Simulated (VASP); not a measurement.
Input of a VASP 6.6.1 run:

INCAR

```
SYSTEM = As
ALGO = Normal
EDIFF = 1E-6
ENCUT = 510
GGA = PE
GGA_COMPAT = .FALSE.
ISIF = 2
ISMEAR = -1
LASPH = .TRUE.
LCHARG = .TRUE.
LELF = .TRUE.
LREAL = .FALSE.
LVHAR = .TRUE.
LWAVE = .FALSE.
NBANDS = 30
NELM = 120
PREC = Accurate
SIGMA = 0.08
```

KPOINTS

```
k-points
0
G
  10 10 13
  0 0 0
```

POSCAR

```
As
1.0
    3.8780468031      0.0000000000      0.0000000000
   -1.9390234015      3.3584870485      0.0000000000
    0.0000000000      0.0000000000      2.2867343530
As
3
Direct
    0.0000000000      0.0000000000      0.0000000000
    0.3333333333      0.6666666667      0.5000000000
    0.6666666667      0.3333333333      0.5000000000
```

Potentials or basis: VASP PAW PBE potentials, release 64 (As_d).

Command:

```sh
$ cat potpaw_PBE.64/As_d/POTCAR > POTCAR
$ mpirun -np 1 vasp_std > vasp.out
```

**Question.** Estimate the pressure.

**Answer.** 221.6 GPa.

**Question.** Predict the band gap on the k mesh.

**Answer.** Zero (an odd number of electrons rules out a gap without spin polarisation).

Stress tensor (GPa, compression positive):
```
221.71   0.00   0.00
  0.00 221.71   0.00
  0.00   0.00 221.48
```

Caveat: the cell stands under pressure; an odd number of electrons without spin polarisation forces a metal; a magnetic or distorted state may lie lower.

Cost: the PBE single point behind this (3 atoms in its input) took 1.8 min of wall time on one MPI rank of AMD EPYC 7R43 (Zen 3). The host was shared with other jobs.
